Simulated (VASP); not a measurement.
# Ti (R-3m) in VASP: notebook

Ti is run at these levels: PBE; tasks: single point.

All numbers are computed with VASP 6.6.1; they aren't measurements. Logs are shortened: lines on timing, memory, paths and dates and some standing lists are left out, and cuts for length are marked.

### Step 1. The cell of the first run

It takes space group R-3m (No. 166, trigonal). Conventional cell: a = 2.920 Å, b = 2.920 Å, c = 28.638 Å, α = 90.00°, β = 90.00°, γ = 120.00°. Within 3.5 Å of Ti (site symmetry 3m) lie 10 Ti at 2.67 to 2.92 Å. Ti (site symmetry 3m) has 12 Ti at 2.80 to 2.95 Å within 3.7 Å.

### Step 2. Single point, PBE

Input file INCAR:

```
ALGO     = Normal         # electronic algorithm
EDIFF    = 1E-6           # SCF threshold, eV
ENCUT    = 550            # plane-wave cutoff, eV
GGA      = PE             # functional
GGA_COMPAT= F            
ISIF     = 2              # what is computed and relaxed
ISMEAR   = 0              # smearing method
KPAR     = 8            
LASPH    = T              # aspherical terms in the spheres
LCHARG   = T              # write CHGCAR
LREAL    = F              # projectors in reciprocal space
LVHAR    = T            
LWAVE    = F              # write WAVECAR
NBANDS   = 32             # bands
NELM     = 120            # most SCF steps
PREC     = Accurate       # precision mode
SIGMA    = 0.1            # smearing width, eV
```

Input file KPOINTS:

```
k-points
0
Gamma
  9 9 9
```

Input file POSCAR:

```
Ti
1.0
    1.4602033888      0.8430488196      9.5459398339
   -1.4602033888      0.8430488196      9.5459398339
    0.0000000000     -1.6860976391      9.5459398339
Ti
4
Direct
    0.0466288296      0.0466288296      0.0466288296
    0.9533711704      0.9533711704      0.9533711704
    0.2088623538      0.2088623538      0.2088623538
    0.7911376462      0.7911376462      0.7911376462
```

Potentials or basis: VASP PAW PBE potentials, release 64 (Ti_sv).

Run with:

```console
$ cat potpaw_PBE.64/Ti_sv/POTCAR > POTCAR
$ mpirun -np 8 vasp_std > vasp.out
```

OUTCAR:

```text
EDIFF = 1E-6
   ENCUT = 550
   GGA = PE
   ISIF = 2
   ISMEAR = 0
   LASPH = T
   LREAL = F
   NELM = 120
   PREC = Accurate

 ion  position               nearest neighbor table
   1  0.047  0.047  0.047-   2 2.67   4 2.80   4 2.80   4 2.80
   2  0.953  0.953  0.953-   1 2.67   3 2.80   3 2.80   3 2.80
   3  0.209  0.209  0.209-   2 2.80   2 2.80   2 2.80
   4  0.791  0.791  0.791-   1 2.80   1 2.80   1 2.80

  LATTYP: Found a trigonal (rhomboedric) cell.
 ALAT       =     9.6937037587
 COS(alpha) =     0.9546186707

  Lattice vectors:

 A1 = (   1.4602033888,   0.8430488196,   9.5459398339)
 A2 = (  -1.4602033888,   0.8430488196,   9.5459398339)
 A3 = (   0.0000000000,  -1.6860976391,   9.5459398339)

Analysis of symmetry for initial positions (statically):
=====================================================================
 Subroutine PRICEL returns:
 Original cell was already a primitive cell.

 Routine SETGRP: Setting up the symmetry group for a
 trigonal (rhombohedral) supercell.

 Subroutine GETGRP returns: Found 12 space group operations
 (whereof 12 operations were pure point group operations)
 out of a pool of 12 trial point group operations.

The static configuration has the point symmetry D_3d.

Analysis of symmetry for dynamics (positions and initial velocities):
=====================================================================
 Subroutine PRICEL returns:
 Original cell was already a primitive cell.

 Routine SETGRP: Setting up the symmetry group for a
 trigonal (rhombohedral) supercell.

 Subroutine GETGRP returns: Found 12 space group operations
 (whereof 12 operations were pure point group operations)
 out of a pool of 12 trial point group operations.

The dynamic configuration has the point symmetry D_3d.

 Subroutine INISYM returns: Found 12 space group operations
 (whereof 12 operations are pure point group operations),
 and found     1 'primitive' translations

----------------------------------------------------------------------------------------

                                     Primitive cell

  volume of cell :      70.5076

  direct lattice vectors                    reciprocal lattice vectors
     1.460203389  0.843048820  9.545939834     0.342418052  0.197695155  0.034918860
    -1.460203389  0.843048820  9.545939834    -0.342418052  0.197695155  0.034918860
     0.000000000 -1.686097639  9.545939834     0.000000000 -0.395390309  0.034918860

  length of vectors
     9.693703759  9.693703759  9.693703759     0.396929242  0.396929242  0.396929242

  position of ions in fractional coordinates (direct lattice)
     0.046628830  0.046628830  0.046628830
     0.953371170  0.953371170  0.953371170
     0.208862354  0.208862354  0.208862354
     0.791137646  0.791137646  0.791137646

  ion indices of the primitive-cell ions
   primitive index   ion index
                 1           1
                 2           2
                 3           3
                 4           4

----------------------------------------------------------------------------------------

 KPOINTS: k-points

Automatic generation of k-mesh.
 Grid dimensions read from file:
 generate k-points for:    9    9    9

 Generating k-lattice:

  Cartesian coordinates                     Fractional coordinates (reciprocal lattice)
     0.038046450  0.021966128  0.003879873     0.111111111  0.000000000  0.000000000
    -0.038046450  0.021966128  0.003879873     0.000000000  0.111111111  0.000000000
     0.000000000 -0.043932257  0.003879873    -0.000000000 -0.000000000  0.111111111

  Length of vectors
     0.044103249  0.044103249  0.044103249

  Shift w.r.t. Gamma in fractional coordinates (k-lattice)
     0.000000000  0.000000000  0.000000000

 Subroutine IBZKPT returns following result:
 ===========================================

 Found     85 irreducible k-points:

 Following reciprocal coordinates:
            Coordinates               Weight
  0.000000  0.000000  0.000000      1.000000
  0.111111 -0.000000 -0.000000      6.000000
  0.222222  0.000000 -0.000000      6.000000
  0.333333 -0.000000  0.000000      6.000000
  0.444444  0.000000 -0.000000      6.000000
  0.111111  0.111111 -0.000000      6.000000
[... 16 lines left out ...]
 -0.333333  0.333333  0.000000      6.000000
  0.444444  0.444444 -0.000000      6.000000
 [... further k-points ...]
   k-points           NKPTS =     85   k-points in BZ     NKDIM =     85   number of bands    NBANDS=     32
   number of dos      NEDOS =    301   number of ions     NIONS =      4
   total plane-waves  NPLWV = 512000
   dimension x,y,z NGX =    80 NGY =   80 NGZ =   80
   dimension x,y,z NGXF=   160 NGYF=  160 NGZF=  160
   ions per type =               4
   NGX,Y,Z   is equivalent  to a cutoff of  13.72, 13.72, 13.72 a.u.
   NGXF,Y,Z  is equivalent  to a cutoff of  27.44, 27.44, 27.44 a.u.
 SYSTEM =  unknown system
   PREC   = accura    normal or accurate (medium, high low for compatibility)
   ISTART =      0    job   : 0-new  1-cont  2-samecut
   ICHARG =      2    charge: 1-file 2-atom 10-const
   ISPIN  =      1    spin polarized calculation?
   LNONCOLLINEAR =      F non collinear calculations
   LSORBIT =      F    spin-orbit coupling
   LASPH  =      T    aspherical Exc in radial PAW
   ENCUT  =  550.0 eV  40.42 Ry    6.36 a.u.  18.54 18.54 18.54*2*pi/ulx,y,z
   NELM   =    120;   NELMIN=  2; NELMDL= -5     # of ELM steps
   EDIFF  = 0.1E-05   stopping-criterion for ELM
   LREAL  =      F    real-space projection
   EDIFFG = 0.1E-04   stopping-criterion for IOM
   NSW    =      0    number of steps for IOM
   IBRION =     -1    ionic relax: 0-MD 1-quasi-New 2-CG
   NFREE  =      0    steps in history (QN), initial steepest desc. (CG)
   ISIF   =      2    stress and relaxation
   ISYM   =      2    0-nonsym 1-usesym 2-fastsym
   POTIM  = 0.5000    time-step for ionic-motion
   TEBEG  =    0.0;   TEEND  =   0.0 temperature during run
   PSTRESS=    0.0 pullay stress
   NELECT =      48.0000    total number of electrons
   NUPDOWN=      -1.0000    fix difference up-down
   EMIN   =  10.00;   EMAX   =-10.00  energy-range for DOS
   EFERMI =   0.00;   METHOD = LEGACY
   ISMEAR =     0;   SIGMA  =   0.10  broadening in eV -4-tet -1-fermi 0-gaus
   EFERMI_NEDOS =   21; number of points for ismear=-14 and -15
   IALGO  =     38    algorithm
   IMIX   =      4    mixing-type and parameters
     AMIX     =   0.40;   BMIX     =  1.00
     AMIX_MAG =   1.60;   BMIX_MAG =  1.00
  volume/ion in A,a.u.               =      17.63       118.95
  Fermi-wavevector in a.u.,A,eV,Ry     =   1.440157  2.721503 28.219201  2.074053
  Thomas-Fermi vector in A             =   2.558933
   LORBIT       =      0    0 simple, 1 ext, 2 COOP (PROOUT), +10 PAW based schemes
   GGA     = PE    functional components
   LHFCALC =     F    Hartree Fock is set to
   AEXX    =    0.0000 exact exchange contribution
   IVDW    =     0    specifies the selected vdW correction
   LEPSILON=     F    determine dielectric tensor
   LRPA    =     F    only Hartree local field effects (RPA)
 non-spin polarized calculation
 Gauss-broadening in eV      SIGMA  =   0.10
  energy-cutoff  :      550.00
  volume of cell :       70.51
 maximum number of plane-waves:      2103
 NGX is ok and might be reduce to    80

 number of electron      48.0000000 magnetization

 Free energy of the ion-electron system (eV)
  ---------------------------------------------------
  ext. energy  EPLUGINS =         0.00000000
  ---------------------------------------------------
  free energy    TOTEN  =       -31.07338869 eV

  energy without entropy =      -31.04787899  energy(sigma->0) =      -31.06063384

 E-fermi :   8.1166     XC(G=0): -11.4099

 val. band max:        8.1109551519   @ k =  -0.1111   0.1111   0.0000
 cond. band min:       8.1191926094   @ k =  -0.4444   0.4444   0.0000
 fundamental gap:      0.0082374575
 Fermi energy:         8.1166250092

 k-point     1 :       0.0000    0.0000    0.0000
  band No.  band energies     occupation
      1     -48.7542      2.00000
      2     -48.7010      2.00000
      3     -48.6401      2.00000
      4     -48.5873      2.00000
      5     -25.3874      2.00000
      6     -25.0450      2.00000
[... 24 lines left out ...]
     31       9.2173      0.00000
     32       9.2173      0.00000

 k-point     2 :       0.1111   -0.0000   -0.0000
  band No.  band energies     occupation
      1     -48.7429      2.00000
      2     -48.6907      2.00000
      3     -48.6319      2.00000
      4     -48.5817      2.00000
      5     -25.3660      2.00000
      6     -25.0426      2.00000
[... 24 lines left out ...]
     31       9.3100      0.00000
     32       9.4301      0.00000

 k-point     3 :       0.2222    0.0000   -0.0000
  band No.  band energies     occupation
      1     -48.7139      2.00000
      2     -48.6638      2.00000
      3     -48.6113      2.00000
      4     -48.5685      2.00000
      5     -25.3123      2.00000
      6     -25.0531      2.00000
[... 24 lines left out ...]
     31       9.7454      0.00000
     32       9.8902      0.00000

 k-point     4 :       0.3333   -0.0000    0.0000
  band No.  band energies     occupation
      1     -48.6804      2.00000
      2     -48.6314      2.00000
      3     -48.5874      2.00000
      4     -48.5556      2.00000
      5     -25.2587      2.00000
      6     -25.1238      2.00000
[... 24 lines left out ...]
     31      10.1555      0.00000
     32      10.4896      0.00000

 k-point     5 :       0.4444    0.0000   -0.0000
  band No.  band energies     occupation
      1     -48.6582      2.00000
      2     -48.6084      2.00000
      3     -48.5708      2.00000
      4     -48.5500      2.00000
      5     -25.2498      2.00000
      6     -25.1877      2.00000
[... 584 lines left out ...]
     31      10.1283      0.00000
     32      10.2837      0.00000

 k-point    22 :      -0.4444    0.3333    0.0000
  band No.  band energies     occupation
      1     -48.6484      2.00000
      2     -48.5985      2.00000
      3     -48.5606      2.00000
      4     -48.5504      2.00000
      5     -25.2436      2.00000
      6     -25.1491      2.00000
[... 24 lines left out ...]
     31       9.8420      0.00000
     32      10.2870      0.00000

 k-point    23 :      -0.3333    0.3333    0.0000
  band No.  band energies     occupation
      1     -48.6427      2.00000
      2     -48.5909      2.00000
      3     -48.5532      2.00000
      4     -48.5532      2.00000
      5     -25.2202      2.00000
      6     -25.0901      2.00000
[... 24 lines left out ...]
     31       9.7449      0.00000
     32      10.3526      0.00000

 k-point    24 :       0.4444    0.4444   -0.0000
  band No.  band energies     occupation
      1     -48.6577      2.00000
      2     -48.6106      2.00000
      3     -48.5668      2.00000
      4     -48.5524      2.00000
      5     -25.2837      2.00000
      6     -25.2179      2.00000
[... 24 lines left out ...]
     31      10.4740      0.00000
     32      11.0819      0.00000

 [... further k-points ...]

------------------------ aborting loop because EDIFF is reached ----------------------------------------

  FORCE on cell =-STRESS in cart. coord.  units (eV):
  Direction    XX          YY          ZZ          XY          YZ          ZX
  --------------------------------------------------------------------------------------
  -------------------------------------------------------------------------------------
  Total       -0.1486121     -0.1486121     -0.1653874      0.0000000     -0.0000000      0.0000000
  in kB       -3.3769813     -3.3769813     -3.7581745      0.0000000     -0.0000000      0.0000000
  external PRESSURE =      -3.5040457 kB  Pullay stress =       0.0000000 kB

 VOLUME and BASIS-vectors are now :
 -----------------------------------------------------------------------------
  energy-cutoff  :      550.00
  volume of cell :       70.51
      direct lattice vectors                 reciprocal lattice vectors
     1.460203389  0.843048820  9.545939834     0.342418052  0.197695155  0.034918860
    -1.460203389  0.843048820  9.545939834    -0.342418052  0.197695155  0.034918860
     0.000000000 -1.686097639  9.545939834     0.000000000 -0.395390309  0.034918860

 POSITION                                       TOTAL-FORCE (eV/Angst)
 -----------------------------------------------------------------------------------
      0.00000      0.00000      1.33535         0.000000      0.000000      0.015093
      0.00000      0.00000     27.30247         0.000000     -0.000000     -0.015093
      0.00000      0.00000      5.98136         0.000000     -0.000000     -0.003625
      0.00000      0.00000     22.65646         0.000000      0.000000      0.003625
 -----------------------------------------------------------------------------------
    total drift:                                0.000000     -0.000000      0.000000

  FREE ENERGIE OF THE ION-ELECTRON SYSTEM (eV)
  ---------------------------------------------------
  free  energy   TOTEN  =       -31.0733886882 eV

  energy  without entropy=      -31.0478789863  energy(sigma->0) =      -31.06063384
```

It took 11 min on 8 MPI ranks of Intel Xeon Platinum 8259CL at 2.50GHz (Skylake/Cascade Lake), shared host; peak memory 0.93 GiB.

What came out:

```yaml
Free_energy: -31.0734 eV
Pressure: -0.4 GPa
Largest_force: 0.015 eV/Å
Band_gap_on_the_k_mesh: zero (bands 24 and 25 overlap by 1.35 eV)
```

Forces on the atoms (eV/Å):
```
Ti   0.000  0.000  0.015
Ti   0.000  0.000 -0.015
Ti   0.000  0.000 -0.004
Ti   0.000  0.000  0.004
```

Levels at points of the mesh, in eV from the Fermi level:
| k point | band 21 | band 22 | band 23 | band 24 | band 25 | band 26 | band 27 | band 28 |
| --- | --- | --- | --- | --- | --- | --- | --- | --- |
| (0.00, 0.00, 0.00) | -0.97 | 0.36 | 0.66 | 0.66 | 0.67 | 0.67 | 0.82 | 0.89 |

### Step 3. Single point, PBE

Input file INCAR:

```
ALGO     = Normal         # electronic algorithm
EDIFF    = 1E-6           # SCF threshold, eV
ENCUT    = 550            # plane-wave cutoff, eV
GGA      = PE             # functional
GGA_COMPAT= False        
ISIF     = 2              # what is computed and relaxed
ISMEAR   = 0              # smearing method
KPAR     = 8            
LASPH    = True           # aspherical terms in the spheres
LCHARG   = False          # write CHGCAR
LREAL    = False          # projectors in reciprocal space
LWAVE    = False          # write WAVECAR
NBANDS   = 84             # bands
NELM     = 120            # most SCF steps
PREC     = Accurate       # precision mode
SIGMA    = 0.1            # smearing width, eV
```

Input file KPOINTS:

```
k-points
0
Gamma
  3 3 3
```

Input file POSCAR:

```
Ti
1.0
    2.7232457792      1.5722666837      9.5531008887
   -2.7232457792      1.5722666837      9.5531008887
    0.0000000000     -3.1445333673      9.5531008887
Ti
12
Direct
    0.0469386072      0.5468448600      0.0469386072
    0.0469386072      0.0469386072      0.5468448600
    0.5468448600      0.0469386072      0.0469386072
    0.9530613928      0.4531551400      0.9530613928
    0.4531551400      0.9530613928      0.9530613928
    0.9530613928      0.9530613928      0.4531551400
    0.2095044798      0.7051058369      0.2095044798
    0.2095044798      0.2095044798      0.7051058369
    0.7051058369      0.2095044798      0.2095044798
    0.7904955202      0.2948941631      0.7904955202
    0.2948941631      0.7904955202      0.7904955202
    0.7904955202      0.7904955202      0.2948941631
```

Potentials or basis: VASP PAW PBE potentials, release 64 (Ti_sv).

Run with:

```console
$ cat potpaw_PBE.64/Ti_sv/POTCAR > POTCAR
$ mpirun -np 8 vasp_std > vasp.out
```

Wall time 3.4 min (8 MPI ranks of Intel Xeon Platinum 8375C at 2.90GHz (Ice Lake), shared host); peak memory 0.92 GiB.

It converged, with:

- Free energy: -83.7722 eV
- Pressure: -0.2 GPa
- Largest force: 0.014 eV/Å
- Band gap on the k mesh: zero (bands 72 and 73 overlap by 0.14 eV)

Forces on the atoms (eV/Å):
```
Ti  -0.003  0.002  0.003
Ti   0.000 -0.003  0.003
Ti   0.003  0.002  0.003
Ti   0.003 -0.002 -0.003
Ti  -0.003 -0.002 -0.003
Ti   0.000  0.003 -0.003
Ti  -0.012  0.007 -0.001
Ti   0.000 -0.014 -0.001
Ti   0.012  0.007 -0.001
Ti   0.012 -0.007  0.001
Ti  -0.012 -0.007  0.001
Ti   0.000  0.014  0.001
```

Stress tensor (GPa, compression positive):
```
-0.22  0.00  0.00
 0.00 -0.22  0.00
 0.00  0.00 -0.14
```

Levels at points of the mesh, in eV from the Fermi level:
```csv
k point,band 68,band 69,band 70,band 71,band 72,band 73,band 74,band 75,band 76,band 77
"(0.00, 0.00, 0.00)",-0.46,-0.46,-0.26,-0.26,-0.14,-0.10,0.10,0.10,0.14,0.14
```

Caveat: the k points lie up to 0.45 Å⁻¹ apart.

The gap in the log of VASP goes by the Fermi energy; the results here count the filled bands.